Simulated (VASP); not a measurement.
Cd, 3 atoms in the cell. The structure is hexagonal, space group P6/mmm (No. 191). The conventional cell has a = 5.117 Å, b = 5.117 Å, c = 3.078 Å, α = 90.00°, β = 90.00°, γ = 120.00°. Within 4.1 Å of Cd (site symmetry 6/mmm) lie 14 Cd at 3.08 to 3.33 Å. Within 3.9 Å of Cd (site symmetry -6m2) lie 11 Cd at 2.95 to 3.33 Å. This isn't the form of Cd at room conditions, which is hcp.

```yaml
Program: VASP 6.6.1
Task: single point
Functional: r2SCAN
Potentials_or_basis: VASP PAW PBE potentials, release 64 (Cd)
Cutoff: 520 eV
k_mesh: 8 × 8 × 12
Occupations: fermi-dirac, width 0.1 eV
Spin: no spin polarisation
Dipole_correction: no
Further_INCAR_settings: ALGO = Normal; EDIFF = 1e-06; NBANDS = 25
```

Potentials or basis: VASP PAW PBE potentials, release 64 (Cd).

The run is started by

```bash
$ cat potpaw_PBE.64/Cd/POTCAR > POTCAR
$ cp INCAR.step1 INCAR
$ mpirun -np 1 vasp_std > vasp.out
$ cp INCAR.step2 INCAR
$ mpirun -np 1 vasp_std > vasp.out
```

Hardware: 1 thread of Intel(R) Xeon(R) Platinum 8488C (Sapphire Rapids), on a shared host.

Problem. How long does it take, and how much memory?

Solution. It took 5.4 min on 1 thread of Intel(R) Xeon(R) Platinum 8488C (Sapphire Rapids), on a shared host, peak memory 0.25 GiB. Counts: k points 70.
